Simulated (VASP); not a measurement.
Wanted: the native input for a VASP 6.6.1 run.

* Task: single point
* Functional: PBE
* Potentials or basis: VASP PAW PBE potentials, release 64 (K_sv, Mg, Br)
* Cutoff: 600 eV
* k mesh: 4 × 4 × 4, shifted
* Occupations: fermi-dirac, width 0.0217 eV
* Spin: no spin polarisation
* Dipole correction: no
* Further INCAR settings: ALGO = Normal; EDIFF = 1e-06; NBANDS = 24

The structure of KMgBr3 lies in POSCAR:

```
KMgBr3
1.0
    4.7924828400      0.0225156500     -0.0016577300
    0.0225156500      4.7285032500      0.0179979000
   -0.0016577300      0.0179979000      4.7292362900
K Mg Br
1 1 3
Direct
    0.5084850000      0.5234510000      0.4942420000
    0.0085720000      0.0046090000      0.9810590000
    0.4928650000      0.9880930000      0.9926900000
    0.9819930000      0.5036020000      0.9930210000
    0.9957750000      0.9969900000      0.4834040000
```

These files were run (other wordings do the same):

INCAR

```
SYSTEM = KMgBr3
PREC = Accurate ; ENCUT = 600
EDIFF = 1E-6 ; ISMEAR = -1
SIGMA = 0.0217 ; LREAL = .False.
LASPH = .True. ; NELM = 120
ALGO = Normal ; ISIF = 2
LWAVE = .False. ; LCHARG = .True.
GGA = PE ; LELF = .True.
LVHAR = .True. ; NBANDS = 24
GGA_COMPAT = .False.
```

KPOINTS

```
Automatic mesh
0
Gamma
  4 4 4
  0 0.5 0
```

Potentials or basis: VASP PAW PBE potentials, release 64 (K_sv, Mg, Br).

Launch:

```bash
$ cat potpaw_PBE.64/K_sv/POTCAR potpaw_PBE.64/Mg/POTCAR potpaw_PBE.64/Br/POTCAR > POTCAR
$ mpirun -np 1 vasp_std > vasp.out
```

It gave:

```yaml
Pressure: 20.9 GPa
Largest_force: 0.895 eV/Å
Band_gap_on_the_k_mesh: 3.84 eV (least direct gap 4.51 eV)
```

Caveat: the cell stands under pressure; a shifted mesh leaves out Γ, where band edges can lie.

Wall time 100 s on 1 thread of Intel Xeon 8481C, on a shared host, peak memory 0.3 GiB.
